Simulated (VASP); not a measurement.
Input of a VASP 6.6.1 run:

Contents of INCAR:

```
PREC     = Accurate       # precision mode
ENCUT    = 600            # plane-wave cutoff, eV
EDIFF    = 1E-6           # SCF threshold, eV
ISMEAR   = 0              # smearing method
SIGMA    = 0.02           # smearing width, eV
LREAL    = False          # projectors in reciprocal space
LASPH    = True           # aspherical terms in the spheres
NELM     = 120            # most SCF steps
ALGO     = Normal         # electronic algorithm
ISIF     = 2              # what is computed and relaxed
LWAVE    = False          # write WAVECAR
LCHARG   = False          # write CHGCAR
GGA      = PE             # functional
NBANDS   = 26             # bands
GGA_COMPAT= False
```

Contents of KPOINTS:

```
Automatic mesh
0
Gamma
  8 8 8
```

The input POSCAR:

```
Be4TeSe3
1.0
   -2.7041532912      2.7041532912      5.3993912572
    2.7041532912     -2.7041532912      5.3993912572
    2.7041532912      2.7041532912     -5.3993912572
Be Te Se
4 1 3
Direct
    0.8667891161      0.3927240214      0.0000000000
    0.3927240214      0.8667891161      0.0000000000
    0.1332108839      0.1332108839      0.5259349054
    0.6072759786      0.6072759786      0.4740650946
    0.0000000000      0.0000000000      0.0000000000
    0.2500000000      0.7500000000      0.5000000000
    0.7500000000      0.2500000000      0.5000000000
    0.5000000000      0.5000000000      0.0000000000
```

Potentials or basis: VASP PAW PBE potentials, release 64 (Be, Te, Se).

Run with:

```sh
$ cat potpaw_PBE.64/Be/POTCAR potpaw_PBE.64/Te/POTCAR potpaw_PBE.64/Se/POTCAR > POTCAR
$ mpirun -np 1 vasp_std > vasp.out
```

**Question.** Estimate the largest force.

**Answer.** 0.007 eV/Å.

**Question.** Estimate the band gap on the k mesh.

**Answer.** 2.42 eV.

Forces in eV/Å, atoms in the order of the input:
```
Be  -0.004  0.004 -0.004
Be   0.004 -0.004 -0.004
Be  -0.004 -0.004  0.004
Be   0.004  0.004  0.004
Te   0.000  0.000  0.000
Se   0.000  0.000  0.000
Se   0.000  0.000  0.000
Se   0.000  0.000  0.000
```

Caveat: the cell stands under tension; spin-orbit coupling is left out, which moves the levels of the heavy elements. A k mesh can miss the band edges.

The PBE single point behind this (8 atoms in its input) took 9.9 min of wall time on one MPI rank of virtual AMD Turin. The host was shared with other jobs, which can slow a run.
